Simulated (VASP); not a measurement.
Write the native input for VASP 6.6.1 that does the following.

```yaml
Task: single point
Functional: PBEsol
Potentials_or_basis: VASP PAW PBE potentials, release 64 (Pb_d, Se)
Cutoff: 520 eV
k_mesh: 6 × 6 × 8
Occupations: gaussian, width 0.05 eV
Spin: no spin polarisation
Dipole_correction: no
Further_INCAR_settings: ALGO = Normal; EDIFF = 1e-06; NBANDS = 28
```

The structure of PbSe lies in POSCAR:

```
PbSe
1.0
    5.2263934478      0.0000000000      0.0000000000
    0.0000000000      5.2263934478      0.0000000000
    0.0000000000      0.0000000000      3.9417821789
Pb Se
2 2
Direct
    0.5000000000      0.0000000000      0.3556043486
    0.0000000000      0.5000000000      0.6443956514
    0.0000000000      0.0000000000      0.0000000000
    0.5000000000      0.5000000000      0.0000000000
```

These files were run (other wordings do the same):

INCAR

```
SYSTEM = PbSe
PREC = Accurate
ENCUT = 520
EDIFF = 1E-6
ISMEAR = 0
SIGMA = 0.05
LREAL = .FALSE.
LASPH = .TRUE.
NELM = 80
ALGO = Normal
ISIF = 2
LWAVE = .FALSE.
LCHARG = .FALSE.
GGA = PS
NBANDS = 28
```

KPOINTS

```
regular mesh
0
G
  6 6 8
  0 0 0
```

Potentials or basis: VASP PAW PBE potentials, release 64 (Pb_d, Se).

Run with:

```sh
$ cat potpaw_PBE.64/Pb_d/POTCAR potpaw_PBE.64/Se/POTCAR > POTCAR
$ mpirun -np 1 vasp_std > vasp.out
```

It gave:

```yaml
Pressure: 0.6 GPa
Largest_force: 0.010 eV/Å
Band_gap_on_the_k_mesh: 0.10 eV (least direct gap 0.54 eV)
```

Caveat: the PAW data sets were made with another functional, which shifts forces and pressure a little; spin-orbit coupling is left out, which moves the levels of the heavy elements.

Wall time 81 s on 1 thread of Intel(R) Xeon(R) Platinum 8488C (Sapphire Rapids) (shared host), peak memory 0.28 GiB.
